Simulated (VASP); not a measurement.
Input of a VASP 6.6.1 run:

File INCAR:

```
PREC = Accurate ; ENCUT = 520
EDIFF = 1E-7 ; ISMEAR = 0
SIGMA = 0.1 ; LREAL = False
LASPH = True ; NELM = 150
ALGO = Normal ; ISIF = 2
LWAVE = False ; LCHARG = False
ISPIN = 2 ; MAGMOM = 2 2 2 0 0
LORBIT = 11 ; LMAXMIX = 4
GGA = PE ; NBANDS = 36
```

The input KPOINTS:

```
Automatic mesh
0
Gamma
  6 6 4
```

POSCAR

```
V3Si2
1.0
    3.6765483087      0.0000000000      0.0000000000
   -1.8382741543      3.1839842335      0.0000000000
    0.0000000000      0.0000000000      5.7201119625
V Si
3 2
Direct
    0.0000000000      0.0000000000      0.0000000000
    0.3333333333      0.6666666667      0.6450000000
    0.6666666667      0.3333333333      0.3550000000
    0.3333333333      0.6666666667      0.2450000000
    0.6666666667      0.3333333333      0.7550000000
```

Potentials or basis: VASP PAW PBE potentials, release 64 (V_sv, Si).

The run is started by

```bash
$ cat potpaw_PBE.64/V_sv/POTCAR potpaw_PBE.64/Si/POTCAR > POTCAR
$ mpirun -np 1 vasp_std > vasp.out
```

What does it give for the pressure?

29.4 GPa.

What does it give for the net moment?

0.00 μB per cell.

What does it give for the largest force?

3.675 eV/Å.

Stress tensor (GPa, compression positive):
```
30.41  0.00  0.00
 0.00 30.41  0.00
 0.00  0.00 27.39
```

Caveat: the cell stands under pressure; the moments typed at the start vanished in this run; forces of over 1 eV/Å act on the atoms, so gaps and moduli don't describe the material at rest.

Cost: the PBE single point behind this (5 atoms in its input) took 4.6 min of wall time on one MPI rank of Intel Xeon 8259CL. The host was shared with other jobs, which can slow a run.
